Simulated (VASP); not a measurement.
# MnO2 (P4_2/mnm) in VASP: single point with PBE+U

Aim: the single point of MnO2 with PBE+U.

Program: VASP 6.6.1. These are calculated values, not measurements. Logs are shortened: lines on timing, memory, paths and dates and some standing lists are left out, and cuts for length are marked.

### 1 The cell of the first run

The structure is tetragonal, space group P4_2/mnm (No. 136). The conventional cell has a = 4.395 Å, b = 4.395 Å, c = 2.860 Å, α = 90.00°, β = 90.00°, γ = 90.00°. Within 2.5 Å of Mn (site symmetry mmm) lie 6 O at 1.88 Å. O (site symmetry m2m) has 3 Mn at 1.88 Å and 1 O at 2.45 Å within 2.5 Å.

### 2 Single point, PBE+U, collinear spin, ferromagnetic start

Contents of INCAR:

```
SYSTEM = MnO2
  PREC = Accurate
  ENCUT = 700
  EDIFF = 1E-6
  ISMEAR = -1
  SIGMA = 0.1
  LREAL = .FALSE.
  LASPH = .TRUE.
  NELM = 200
  ALGO = Normal
  ISIF = 2
  LWAVE = .FALSE.
  LCHARG = .FALSE.
  ISPIN = 2
  MAGMOM = 4.5 4.5 0 0 0 0
  LORBIT = 11
  LMAXMIX = 4
  LDAU = .TRUE.
  LDAUTYPE = 2
  LDAUL = 2 -1
  LDAUU = 6.7 0
  LDAUJ = 0 0
  LDAUPRINT = 1
  GGA = PE
  NBANDS = 40
  GGA_COMPAT = .FALSE.
```

Contents of KPOINTS:

```
regular mesh
0
G
  4 4 7
  0 0 0
```

Contents of POSCAR:

```
MnO2
1.0
    4.3950000000      0.0000000000      0.0000000000
    0.0000000000      4.3950000000      0.0000000000
    0.0000000000      0.0000000000      2.8600000000
Mn O
2 4
Direct
    0.0000000000      0.0000000000      0.0000000000
    0.5000000000      0.5000000000      0.5000000000
    0.3030000000      0.3030000000      0.0000000000
    0.1970000000      0.8030000000      0.5000000000
    0.6970000000      0.6970000000      0.0000000000
    0.8030000000      0.1970000000      0.5000000000
```

Potentials or basis: VASP PAW PBE potentials, release 64 (Mn_sv, O).

Run with:

```sh
$ cat potpaw_PBE.64/Mn_sv/POTCAR potpaw_PBE.64/O/POTCAR > POTCAR
$ mpirun -np 1 vasp_std > vasp.out
```

OUTCAR:

```text
SYSTEM = MnO2
   PREC = Accurate
   ENCUT = 700
   EDIFF = 1E-6
   ISMEAR = -1
   LREAL = .FALSE.
   LASPH = .TRUE.
   NELM = 200
   ISIF = 2
   ISPIN = 2
   LORBIT = 11
   GGA = PE

 ion  position               nearest neighbor table
   1  0.000  0.000  0.000-   4 1.88   6 1.88   4 1.88   6 1.88   5 1.88   3 1.88
   2  0.500  0.500  0.500-   3 1.88   5 1.88   3 1.88   5 1.88   4 1.88   6 1.88
   3  0.303  0.303  0.000-   2 1.88   2 1.88   1 1.88
   4  0.197  0.803  0.500-   1 1.88   1 1.88   2 1.88
   5  0.697  0.697  0.000-   2 1.88   2 1.88   1 1.88
   6  0.803  0.197  0.500-   1 1.88   1 1.88   2 1.88

  LATTYP: Found a simple tetragonal cell.
 ALAT       =     4.3950000000
 C/A-ratio  =     0.6507394767

  Lattice vectors:

 A1 = (   4.3950000000,   0.0000000000,   0.0000000000)
 A2 = (   0.0000000000,   4.3950000000,   0.0000000000)
 A3 = (   0.0000000000,   0.0000000000,   2.8600000000)

Analysis of symmetry for initial positions (statically):
=====================================================================
 Subroutine PRICEL returns:
 Original cell was already a primitive cell.

 Routine SETGRP: Setting up the symmetry group for a
 simple tetragonal supercell.

 Subroutine GETGRP returns: Found 16 space group operations
 (whereof  8 operations were pure point group operations)
 out of a pool of 16 trial point group operations.

The static configuration has the point symmetry D_2h.
 The point group associated with its full space group is D_4h.

Analysis of symmetry for dynamics (positions and initial velocities):
=====================================================================
 Subroutine PRICEL returns:
 Original cell was already a primitive cell.

 Routine SETGRP: Setting up the symmetry group for a
 simple tetragonal supercell.

 Subroutine GETGRP returns: Found 16 space group operations
 (whereof  8 operations were pure point group operations)
 out of a pool of 16 trial point group operations.

The dynamic configuration has the point symmetry D_2h.
 The point group associated with its full space group is D_4h.

Analysis of structural, dynamic, and magnetic symmetry:
=====================================================================
 Subroutine PRICEL returns:
 Original cell was already a primitive cell.

 Routine SETGRP: Setting up the symmetry group for a
 simple tetragonal supercell.

 Subroutine GETGRP returns: Found 16 space group operations
 (whereof  8 operations were pure point group operations)
 out of a pool of 16 trial point group operations.

The overall configuration has the point symmetry D_2h.
 The point group associated with its full space group is D_4h.

 Subroutine INISYM returns: Found 16 space group operations
 (whereof  8 operations are pure point group operations),
 and found     1 'primitive' translations

----------------------------------------------------------------------------------------

                                     Primitive cell

  volume of cell :      55.2438

  direct lattice vectors                    reciprocal lattice vectors
     4.395000000  0.000000000  0.000000000     0.227531286  0.000000000  0.000000000
     0.000000000  4.395000000  0.000000000     0.000000000  0.227531286  0.000000000
     0.000000000  0.000000000  2.860000000     0.000000000  0.000000000  0.349650350

  length of vectors
     4.395000000  4.395000000  2.860000000     0.227531286  0.227531286  0.349650350

  position of ions in fractional coordinates (direct lattice)
     0.000000000  0.000000000  0.000000000
     0.500000000  0.500000000  0.500000000
     0.303000000  0.303000000  0.000000000
     0.197000000  0.803000000  0.500000000
     0.697000000  0.697000000  0.000000000
     0.803000000  0.197000000  0.500000000

  ion indices of the primitive-cell ions
   primitive index   ion index
                 1           1
                 2           2
                 3           3
                 4           4
                 5           5
                 6           6

----------------------------------------------------------------------------------------

 KPOINTS: regular mesh

Automatic generation of k-mesh.
 Grid dimensions read from file:
[... 107 lines left out ...]

 onsite density matrix

spin component  1

  0.5906  0.0000  0.2099  0.0000 -0.0000
  0.0000  0.7012  0.0000  0.2485  0.0000
  0.2099  0.0000  0.8154  0.0000  0.0000
  0.0000  0.2485  0.0000  0.7012  0.0000
 -0.0000  0.0000  0.0000  0.0000  0.9559

spin component  2

  0.1618  0.0000 -0.0764  0.0000 -0.0000
  0.0000  0.1495  0.0000 -0.0826  0.0000
 -0.0764  0.0000  0.0907  0.0000 -0.0000
  0.0000 -0.0826  0.0000  0.1495  0.0000
 -0.0000  0.0000 -0.0000  0.0000  0.0729

 occupancies and eigenvectors

  o =  0.0419  v =  0.0000  0.0000  0.0000  0.0000  0.0000 -0.5377 -0.0000 -0.8431  0.0000 -0.0000      0.0000  0.0000  0.0000  0.0000  0.0000  0.0000  0.0000  0.0000  0.0000  0.0000
  o =  0.0669  v =  0.0000  0.0000  0.0000  0.0000  0.0000  0.0000 -0.7071  0.0000 -0.7071  0.0000      0.0000  0.0000  0.0000  0.0000  0.0000  0.0000  0.0000  0.0000  0.0000  0.0000
  o =  0.0729  v =  0.0000  0.0000  0.0000  0.0000  0.0000 -0.0000  0.0000 -0.0000  0.0000  1.0000      0.0000  0.0000  0.0000  0.0000  0.0000  0.0000  0.0000  0.0000  0.0000  0.0000
  o =  0.2106  v =  0.0000  0.0000  0.0000  0.0000  0.0000 -0.8431 -0.0000  0.5377  0.0000 -0.0000      0.0000  0.0000  0.0000  0.0000  0.0000  0.0000  0.0000  0.0000  0.0000  0.0000
  o =  0.2322  v =  0.0000  0.0000  0.0000  0.0000  0.0000  0.0000  0.7071  0.0000 -0.7071 -0.0000      0.0000  0.0000  0.0000  0.0000  0.0000  0.0000  0.0000  0.0000  0.0000  0.0000
  o =  0.4527  v =  0.0000  0.7071  0.0000 -0.7071 -0.0000  0.0000  0.0000  0.0000  0.0000  0.0000      0.0000  0.0000  0.0000  0.0000  0.0000  0.0000  0.0000  0.0000  0.0000  0.0000
  o =  0.4649  v =  0.8579  0.0000 -0.5138  0.0000  0.0000  0.0000  0.0000  0.0000  0.0000  0.0000      0.0000  0.0000  0.0000  0.0000  0.0000  0.0000  0.0000  0.0000  0.0000  0.0000
  o =  0.9411  v =  0.5138 -0.0000  0.8579  0.0000 -0.0000  0.0000  0.0000  0.0000  0.0000  0.0000      0.0000  0.0000  0.0000  0.0000  0.0000  0.0000  0.0000  0.0000  0.0000  0.0000
  o =  0.9497  v =  0.0000 -0.7071  0.0000 -0.7071  0.0000  0.0000  0.0000  0.0000  0.0000  0.0000      0.0000  0.0000  0.0000  0.0000  0.0000  0.0000  0.0000  0.0000  0.0000  0.0000
  o =  0.9559  v =  0.0000  0.0000  0.0000  0.0000  1.0000  0.0000  0.0000  0.0000  0.0000  0.0000      0.0000  0.0000  0.0000  0.0000  0.0000  0.0000  0.0000  0.0000  0.0000  0.0000

atom =   2  type =  1  l = 2

 onsite density matrix

spin component  1

  0.5906  0.0000 -0.2099  0.0000 -0.0000
  0.0000  0.7012  0.0000 -0.2485  0.0000
 -0.2099  0.0000  0.8154  0.0000  0.0000
  0.0000 -0.2485  0.0000  0.7012  0.0000
 -0.0000  0.0000  0.0000  0.0000  0.9559

spin component  2

  0.1618  0.0000  0.0764  0.0000  0.0000
  0.0000  0.1495  0.0000  0.0826  0.0000
  0.0764  0.0000  0.0907  0.0000 -0.0000
  0.0000  0.0826  0.0000  0.1495  0.0000
  0.0000  0.0000 -0.0000  0.0000  0.0729

 occupancies and eigenvectors

  o =  0.0419  v =  0.0000  0.0000  0.0000  0.0000  0.0000 -0.5377 -0.0000  0.8431  0.0000  0.0000      0.0000  0.0000  0.0000  0.0000  0.0000  0.0000  0.0000  0.0000  0.0000  0.0000
  o =  0.0669  v =  0.0000  0.0000  0.0000  0.0000  0.0000  0.0000  0.7071  0.0000 -0.7071  0.0000      0.0000  0.0000  0.0000  0.0000  0.0000  0.0000  0.0000  0.0000  0.0000  0.0000
  o =  0.0729  v =  0.0000  0.0000  0.0000  0.0000  0.0000 -0.0000  0.0000  0.0000  0.0000 -1.0000      0.0000  0.0000  0.0000  0.0000  0.0000  0.0000  0.0000  0.0000  0.0000  0.0000
  o =  0.2106  v =  0.0000  0.0000  0.0000  0.0000  0.0000 -0.8431 -0.0000 -0.5377  0.0000  0.0000      0.0000  0.0000  0.0000  0.0000  0.0000  0.0000  0.0000  0.0000  0.0000  0.0000
  o =  0.2322  v =  0.0000  0.0000  0.0000  0.0000  0.0000  0.0000  0.7071  0.0000  0.7071  0.0000      0.0000  0.0000  0.0000  0.0000  0.0000  0.0000  0.0000  0.0000  0.0000  0.0000
  o =  0.4527  v =  0.0000 -0.7071  0.0000 -0.7071 -0.0000  0.0000  0.0000  0.0000  0.0000  0.0000      0.0000  0.0000  0.0000  0.0000  0.0000  0.0000  0.0000  0.0000  0.0000  0.0000
  o =  0.4649  v =  0.8579  0.0000  0.5138  0.0000 -0.0000  0.0000  0.0000  0.0000  0.0000  0.0000      0.0000  0.0000  0.0000  0.0000  0.0000  0.0000  0.0000  0.0000  0.0000  0.0000
  o =  0.9411  v = -0.5138 -0.0000  0.8579  0.0000 -0.0000  0.0000  0.0000  0.0000  0.0000  0.0000      0.0000  0.0000  0.0000  0.0000  0.0000  0.0000  0.0000  0.0000  0.0000  0.0000
  o =  0.9497  v = -0.0000  0.7071  0.0000 -0.7071  0.0000  0.0000  0.0000  0.0000  0.0000  0.0000      0.0000  0.0000  0.0000  0.0000  0.0000  0.0000  0.0000  0.0000  0.0000  0.0000
  o =  0.9559  v =  0.0000  0.0000 -0.0000 -0.0000 -1.0000  0.0000  0.0000  0.0000  0.0000  0.0000      0.0000  0.0000  0.0000  0.0000  0.0000  0.0000  0.0000  0.0000  0.0000  0.0000

 number of electron      54.0000023 magnetization       6.0481139

 Free energy of the ion-electron system (eV)
  ---------------------------------------------------
  ext. energy  EPLUGINS =         0.00000000
  ---------------------------------------------------
  free energy    TOTEN  =       -39.30249112 eV

  energy without entropy =      -39.28301812  energy(sigma->0) =      -39.29275462

 E-fermi :   6.5898     XC(G=0): -12.0888

 val. band max:        6.5449733331   @ k =   0.0000   0.0000   0.1429
 cond. band min:       6.5992717530   @ k =   0.0000   0.0000   0.1429
 fundamental gap:      0.0542984199
 Fermi energy:         6.5897729854

 spin component 1

 k-point     1 :       0.0000    0.0000    0.0000
  band No.  band energies     occupation
      1     -76.0575      1.00000
      2     -76.0548      1.00000
      3     -44.7248      1.00000
      4     -44.7175      1.00000
      5     -44.7002      1.00000
      6     -44.7002      1.00000
[... 997 lines left out ...]
     38      19.8175      0.00000
     39      22.1269      0.00000
 Fermi energy:         6.5897729854

 spin component 2

 k-point     1 :       0.0000    0.0000    0.0000
  band No.  band energies     occupation
      1     -72.4356      1.00000
      2     -72.4322      1.00000
      3     -41.1941      1.00000
      4     -41.1846      1.00000
      5     -41.1471      1.00000
      6     -41.1471      1.00000
[... 997 lines left out ...]
     38      20.6129      0.00000
     39      22.3960      0.00000
 [bands above 39 left out]

------------------------ aborting loop because EDIFF is reached ----------------------------------------

  FORCE on cell =-STRESS in cart. coord.  units (eV):
  Direction    XX          YY          ZZ          XY          YZ          ZX
  --------------------------------------------------------------------------------------
  -------------------------------------------------------------------------------------
  Total        4.4080276      4.4080276      6.3706910      0.0000000      0.0000000      0.0000000
  in kB      127.8412759    127.8412759    184.7622877      0.0000000      0.0000000      0.0000000
  external PRESSURE =     146.8149465 kB  Pullay stress =       0.0000000 kB

 VOLUME and BASIS-vectors are now :
 -----------------------------------------------------------------------------
  energy-cutoff  :      700.00
  volume of cell :       55.24
      direct lattice vectors                 reciprocal lattice vectors
     4.395000000  0.000000000  0.000000000     0.227531286  0.000000000  0.000000000
     0.000000000  4.395000000  0.000000000     0.000000000  0.227531286  0.000000000
     0.000000000  0.000000000  2.860000000     0.000000000  0.000000000  0.349650350

 POSITION                                       TOTAL-FORCE (eV/Angst)
 -----------------------------------------------------------------------------------
      0.00000      0.00000      0.00000         0.000000      0.000000      0.000000
      2.19750      2.19750      1.43000         0.000000      0.000000      0.000000
      1.33168      1.33168      0.00000         0.130597      0.130597      0.000000
      0.86582      3.52918      1.43000        -0.130597      0.130597      0.000000
      3.06332      3.06332      0.00000        -0.130597     -0.130597      0.000000
      3.52918      0.86582      1.43000         0.130597     -0.130597      0.000000
 -----------------------------------------------------------------------------------
    total drift:                                0.000000      0.000000     -0.000000

  FREE ENERGIE OF THE ION-ELECTRON SYSTEM (eV)
  ---------------------------------------------------
  free  energy   TOTEN  =       -39.3024911228 eV

  energy  without entropy=      -39.2830181193  energy(sigma->0) =      -39.29275462

 total charge

# of ion       s       p       d       tot
------------------------------------------
    1        2.212   6.122   4.363  12.697
    2        2.212   6.122   4.363  12.697
    3        1.564   3.513   0.000   5.077
    4        1.564   3.513   0.000   5.077
    5        1.564   3.513   0.000   5.077
    6        1.564   3.513   0.000   5.077
--------------------------------------------------
tot         10.679  26.297   8.726  45.702

 magnetization (x)

# of ion       s       p       d       tot
------------------------------------------
    1        0.017   0.016   3.130   3.163
    2        0.017   0.016   3.130   3.163
    3       -0.003  -0.094   0.000  -0.097
    4       -0.003  -0.094   0.000  -0.097
    5       -0.003  -0.094   0.000  -0.097
    6       -0.003  -0.094   0.000  -0.097
--------------------------------------------------
tot          0.021  -0.343   6.259   5.937
```

Run time: 3.9 min. Hardware: 1 thread of Intel Xeon Platinum 8259CL at 2.50GHz (Skylake/Cascade Lake), shared host; peak memory 0.3 GiB.

What came out:

| Property | Result |
| --- | --- |
| Free energy | -39.3025 eV |
| Pressure | 14.7 GPa |
| Largest force | 0.185 eV/Å |
| Net moment | 6.05 μB per cell |
| Site moments | Mn +3.16; O -0.10 μB |
| Valence electrons inside the program's atomic spheres | Mn 12.70; O 5.08 |

Forces on the atoms (eV/Å):
```
Mn   0.000  0.000  0.000
Mn   0.000  0.000  0.000
O    0.131  0.131  0.000
O   -0.131  0.131  0.000
O   -0.131 -0.131  0.000
O    0.131 -0.131  0.000
```

Eigenvalues of the final occupation matrices:
| site | spin | trace | eigenvalues |
| --- | --- | --- | --- |
| site 1 d | 1 | 3.76 | 0.45 0.46 0.94 0.95 0.96 |
| site 1 d | 2 | 0.62 | 0.04 0.07 0.07 0.21 0.23 |
| site 2 d | 1 | 3.76 | 0.45 0.46 0.94 0.95 0.96 |
| site 2 d | 2 | 0.62 | 0.04 0.07 0.07 0.21 0.23 |

Caveat: the stress differs along the axes, from 13 to 18 GPa; the run started ferromagnetic, and an antiferromagnetic order may lie lower in energy. The state reached can hang on the start; a lower one may exist.
